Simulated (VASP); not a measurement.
# TiS2 in VASP: single point with PBEsol+D4

Aim: the single point of TiS2 with PBEsol+D4.

Everything below comes from runs of VASP 6.6.1. Logs are shortened: lines on timing, memory, paths and dates and some standing lists are left out, and cuts for length are marked.

### 1 The cell of the first run

The cell holds a slab with vacuum, 3 atoms: a = 3.294 Å, b = 3.294 Å, c = 24.420 Å, α = 90.00°, β = 90.00°, γ = 120.00°.

### 2 Single point, PBEsol+D4

File INCAR:

```
  PREC = Accurate
  ENCUT = 400
  EDIFF = 1E-6
  ISMEAR = 0
  SIGMA = 0.04
  LREAL = False
  LASPH = True
  NELM = 120
  ALGO = Normal
  ISIF = 2
  LWAVE = False
  LCHARG = False
  LDIPOL = True
  IDIPOL = 3
  DIPOL = 0.5 0.5 0.625
  GGA = PS
  IVDW = 13
  NBANDS = 19
  GGA_COMPAT = False
  NELMDL = -8
```

File KPOINTS:

```
regular mesh
0
Gamma
  12 12 1
```

File POSCAR:

```
TiS2
1.0
    3.2936231415      0.0000000000      0.0000000000
   -1.6468115707      2.8523613110      0.0000000000
    0.0000000000      0.0000000000     24.4200000000
S Ti
2 1
Direct
    0.0000000000      0.0000000000      0.5660343590
    0.6666666667      0.3333333333      0.6843162735
    0.3333333333      0.6666666667      0.6250637355
```

Potentials or basis: VASP PAW PBE potentials, release 64 (S, Ti_sv).

Run with:

```
> cat potpaw_PBE.64/S/POTCAR potpaw_PBE.64/Ti_sv/POTCAR > POTCAR
> mpirun -np 1 vasp_std > vasp.out
```

OUTCAR:

```text
PREC = Accurate
   ENCUT = 400
   EDIFF = 1E-6
   ISMEAR = 0
   LREAL = False
   LASPH = True
   NELM = 120
   ISIF = 2
   GGA = PS
   IVDW = 13
   NELMDL = -8

 ion  position               nearest neighbor table
   1  0.000  0.000  0.566-   3 2.39   3 2.39   3 2.39
   2  0.667  0.333  0.684-   3 2.39   3 2.39   3 2.39
   3  0.333  0.667  0.625-   1 2.39   1 2.39   1 2.39   2 2.39   2 2.39   2 2.39

  LATTYP: Found a hexagonal cell.
 ALAT       =     3.2936231415
 C/A-ratio  =     7.4143273079

  Lattice vectors:

 A1 = (   3.2936231415,   0.0000000000,   0.0000000000)
 A2 = (  -1.6468115707,   2.8523613110,   0.0000000000)
 A3 = (   0.0000000000,   0.0000000000,  24.4200000000)

Analysis of symmetry for initial positions (statically):
=====================================================================
 Subroutine PRICEL returns:
 Original cell was already a primitive cell.

 Routine SETGRP: Setting up the symmetry group for a
 hexagonal supercell.

 Subroutine GETGRP returns: Found  6 space group operations
 (whereof  6 operations were pure point group operations)
 out of a pool of 24 trial point group operations.

The static configuration has the point symmetry C_3v.

Analysis of symmetry for dynamics (positions and initial velocities):
=====================================================================
 Subroutine PRICEL returns:
 Original cell was already a primitive cell.

 Routine SETGRP: Setting up the symmetry group for a
 hexagonal supercell.

 Subroutine GETGRP returns: Found  6 space group operations
 (whereof  6 operations were pure point group operations)
 out of a pool of 24 trial point group operations.

The dynamic configuration has the point symmetry C_3v.

 Subroutine INISYM returns: Found  6 space group operations
 (whereof  6 operations are pure point group operations),
 and found     1 'primitive' translations

----------------------------------------------------------------------------------------

                                     Primitive cell

  volume of cell :     229.4162

  direct lattice vectors                    reciprocal lattice vectors
     3.293623141  0.000000000  0.000000000     0.303617007  0.175293361  0.000000000
    -1.646811571  2.852361311  0.000000000     0.000000000  0.350586721  0.000000000
     0.000000000  0.000000000 24.420000000     0.000000000  0.000000000  0.040950041

  length of vectors
     3.293623141  3.293623141 24.420000000     0.350586721  0.350586721  0.040950041

  position of ions in fractional coordinates (direct lattice)
     0.000000000  0.000000000  0.566034359
     0.666666667  0.333333333  0.684316274
     0.333333333  0.666666667  0.625063735

  ion indices of the primitive-cell ions
   primitive index   ion index
                 1           1
                 2           2
                 3           3

----------------------------------------------------------------------------------------

 KPOINTS: regular mesh

Automatic generation of k-mesh.
 Grid dimensions read from file:
 generate k-points for:   12   12    1

 Generating k-lattice:

  Cartesian coordinates                     Fractional coordinates (reciprocal lattice)
     0.025301417  0.014607780  0.000000000     0.083333333  0.000000000  0.000000000
     0.000000000  0.029215560  0.000000000     0.000000000  0.083333333  0.000000000
     0.000000000  0.000000000  0.040950041     0.000000000  0.000000000  1.000000000

  Length of vectors
     0.029215560  0.029215560  0.040950041

  Shift w.r.t. Gamma in fractional coordinates (k-lattice)
     0.000000000  0.000000000  0.000000000

 Subroutine IBZKPT returns following result:
 ===========================================

 Found     19 irreducible k-points:

 Following reciprocal coordinates:
            Coordinates               Weight
  0.000000  0.000000  0.000000      1.000000
  0.083333  0.000000  0.000000      6.000000
  0.166667  0.000000  0.000000      6.000000
  0.250000  0.000000  0.000000      6.000000
  0.333333  0.000000  0.000000      6.000000
  0.416667  0.000000  0.000000      6.000000
[... 11 lines left out ...]
  0.333333  0.250000  0.000000     12.000000
  0.333333  0.333333  0.000000      2.000000
   k-points           NKPTS =     19   k-points in BZ     NKDIM =     19   number of bands    NBANDS=     19
   number of dos      NEDOS =    301   number of ions     NIONS =      3
   total plane-waves  NPLWV =  92160
   dimension x,y,z NGX =    24 NGY =   24 NGZ =  160
   dimension x,y,z NGXF=    48 NGYF=   48 NGZF=  320
   ions per type =               2   1
   NGX,Y,Z   is equivalent  to a cutoff of  12.11, 12.11, 10.89 a.u.
   NGXF,Y,Z  is equivalent  to a cutoff of  24.23, 24.23, 21.78 a.u.
 SYSTEM =  unknown system
   PREC   = accura    normal or accurate (medium, high low for compatibility)
   ISTART =      0    job   : 0-new  1-cont  2-samecut
   ICHARG =      2    charge: 1-file 2-atom 10-const
   ISPIN  =      1    spin polarized calculation?
   LNONCOLLINEAR =      F non collinear calculations
   LSORBIT =      F    spin-orbit coupling
   LASPH  =      T    aspherical Exc in radial PAW
   ENCUT  =  400.0 eV  29.40 Ry    5.42 a.u.   5.37  5.37 39.82*2*pi/ulx,y,z
   NELM   =    120;   NELMIN=  2; NELMDL= -8     # of ELM steps
   EDIFF  = 0.1E-05   stopping-criterion for ELM
   LREAL  =      F    real-space projection
   EDIFFG = 0.1E-04   stopping-criterion for IOM
   NSW    =      0    number of steps for IOM
   IBRION =     -1    ionic relax: 0-MD 1-quasi-New 2-CG
   NFREE  =      0    steps in history (QN), initial steepest desc. (CG)
   ISIF   =      2    stress and relaxation
   ISYM   =      2    0-nonsym 1-usesym 2-fastsym
   POTIM  = 0.5000    time-step for ionic-motion
   TEBEG  =    0.0;   TEEND  =   0.0 temperature during run
   PSTRESS=    0.0 pullay stress
   NELECT =      24.0000    total number of electrons
   NUPDOWN=      -1.0000    fix difference up-down
   EMIN   =  10.00;   EMAX   =-10.00  energy-range for DOS
   EFERMI =   0.00;   METHOD = LEGACY
   ISMEAR =     0;   SIGMA  =   0.04  broadening in eV -4-tet -1-fermi 0-gaus
   EFERMI_NEDOS =   21; number of points for ismear=-14 and -15
   IALGO  =     38    algorithm
   IMIX   =      4    mixing-type and parameters
     AMIX     =   0.40;   BMIX     =  1.00
     AMIX_MAG =   1.60;   BMIX_MAG =  1.00
  volume/ion in A,a.u.               =      76.47       516.06
  Fermi-wavevector in a.u.,A,eV,Ry     =   0.771384  1.457704  8.095916  0.595033
  Thomas-Fermi vector in A             =   1.872790
   LORBIT       =      0    0 simple, 1 ext, 2 COOP (PROOUT), +10 PAW based schemes
   GGA     = PS    functional components
   LHFCALC =     F    Hartree Fock is set to
   AEXX    =    0.0000 exact exchange contribution
   IVDW    =    13    specifies the selected vdW correction
   LEPSILON=     F    determine dielectric tensor
   LRPA    =     F    only Hartree local field effects (RPA)
 non-spin polarized calculation
 Gauss-broadening in eV      SIGMA  =   0.04
  energy-cutoff  :      400.00
  volume of cell :      229.42
 maximum number of plane-waves:      4213
 NGX is ok and might be reduce to    24
   NGX = 11   NGY = 11   NGZ = 79

 dipolmoment           0.000000      0.000000     -0.000132 electrons x Angstroem

 number of electron      24.0000002 magnetization

 dipolmoment           0.000000      0.000000      0.000754 electrons x Angstroem

 Free energy of the ion-electron system (eV)
  ---------------------------------------------------
  ext. energy  EPLUGINS =         0.00000000
  ---------------------------------------------------
  free energy    TOTEN  =       -21.04842603 eV

  energy without entropy =      -21.04775427  energy(sigma->0) =      -21.04809015

 E-fermi :  -2.9989     XC(G=0):  -2.9004

 val. band max:       -3.0047894854   @ k =   0.5000   0.0000   0.0000
 cond. band min:      -2.9500367470   @ k =   0.4167   0.0000   0.0000
 fundamental gap:      0.0547527383
 Fermi energy:        -2.9988919879

 k-point     1 :       0.0000    0.0000    0.0000
  band No.  band energies     occupation
      1     -60.1226      2.00000
      2     -36.4932      2.00000
      3     -36.4098      2.00000
      4     -36.4098      2.00000
      5     -16.7444      2.00000
      6     -15.5103      2.00000
[... 11 lines left out ...]
     18       2.3333      0.00000
     19       2.4957      0.00000

 k-point     2 :       0.0833    0.0000    0.0000
  band No.  band energies     occupation
      1     -60.1213      2.00000
      2     -36.4905      2.00000
      3     -36.4228      2.00000
      4     -36.4128      2.00000
      5     -16.6517      2.00000
      6     -15.4741      2.00000
[... 11 lines left out ...]
     18       2.4820      0.00000
     19       2.6302      0.00000

 k-point     3 :       0.1667    0.0000    0.0000
  band No.  band energies     occupation
      1     -60.1176      2.00000
      2     -36.4833      2.00000
      3     -36.4582      2.00000
      4     -36.4207      2.00000
      5     -16.3858      2.00000
      6     -15.3724      2.00000
[... 11 lines left out ...]
     18       2.8756      0.00000
     19       3.0171      0.00000

 k-point     4 :       0.2500    0.0000    0.0000
  band No.  band energies     occupation
      1     -60.1127      2.00000
      2     -36.5064      2.00000
      3     -36.4731      2.00000
      4     -36.4315      2.00000
      5     -15.9873      2.00000
      6     -15.2244      2.00000
[... 297 lines left out ...]
     18       4.6263      0.00000
     19       4.8397      0.00000

 k-point    18 :       0.3333    0.2500    0.0000
  band No.  band energies     occupation
      1     -60.1007      2.00000
      2     -36.5657      2.00000
      3     -36.5102      2.00000
      4     -36.4497      2.00000
      5     -14.8489      2.00000
      6     -14.7774      2.00000
[... 11 lines left out ...]
     18       4.7014      0.00000
     19       4.9415      0.00000

 k-point    19 :       0.3333    0.3333    0.0000
  band No.  band energies     occupation
      1     -60.1001      2.00000
      2     -36.5420      2.00000
      3     -36.5418      2.00000
      4     -36.4485      2.00000
      5     -14.7705      2.00000
      6     -14.7535      2.00000
[... 11 lines left out ...]
     18       4.7296      0.00000
     19       5.4674      0.00000

------------------------ aborting loop because EDIFF is reached ----------------------------------------

 vacuum level on the upper side and lower side of the slab       (xc-potential included)         0.000        -0.014

  DFT-D4 for vdW energy calculation

  Edisp (eV):   -0.34794

  FORCE on cell =-STRESS in cart. coord.  units (eV):
  Direction    XX          YY          ZZ          XY          YZ          ZX
  --------------------------------------------------------------------------------------
  -------------------------------------------------------------------------------------
  Total       0.78406     0.78406    -0.06382     0.00000    -0.00000     0.00000
  in kB       5.47563     5.47563    -0.44573     0.00000    -0.00000     0.00000
  external pressure =        3.50 kB  Pullay stress =        0.00 kB

 VOLUME and BASIS-vectors are now :
 -----------------------------------------------------------------------------
  energy-cutoff  :      400.00
  volume of cell :      229.42
      direct lattice vectors                 reciprocal lattice vectors
     3.293623141  0.000000000  0.000000000     0.303617007  0.175293361  0.000000000
    -1.646811571  2.852361311  0.000000000     0.000000000  0.350586721  0.000000000
     0.000000000  0.000000000 24.420000000     0.000000000  0.000000000  0.040950041

 POSITION                                       TOTAL-FORCE (eV/Angst)
 -----------------------------------------------------------------------------------
      0.00000      0.00000     13.82256         0.000000     -0.000000     -0.032303
      1.64681      0.95079     16.71100        -0.000000      0.000000     -0.012159
     -0.00000      1.90157     15.26406         0.000000     -0.000000      0.044461
 -----------------------------------------------------------------------------------
    total drift:                                0.000000     -0.000000     -0.000274

  FREE ENERGIE OF THE ION-ELECTRON SYSTEM (eV)
  ---------------------------------------------------
  free  energy   TOTEN  =       -21.3963651002 eV

  energy  without entropy=      -21.3956933401  energy(sigma->0) =      -21.39602922

 vacuum level on the upper side and lower side of the slab         2.754         2.739
```

Run time: 91 s. Hardware: 1 thread of Intel Xeon 8481C, shared host; peak memory 0.3 GiB.

What came out:

- Free energy: -21.3964 eV
- Largest force: 0.044 eV/Å
- Band gap on the k mesh: zero (bands 12 and 13 overlap by 0.39 eV)
- Dispersion energy per atom: -0.116 eV

Forces on the atoms (eV/Å):
```
S    0.000  0.000 -0.032
S    0.000  0.000 -0.012
Ti   0.000  0.000  0.044
```

Caveat: the PAW data sets were made with another functional, which shifts forces and pressure a little.

The gap in the log of VASP goes by the Fermi energy; the results here count the filled bands.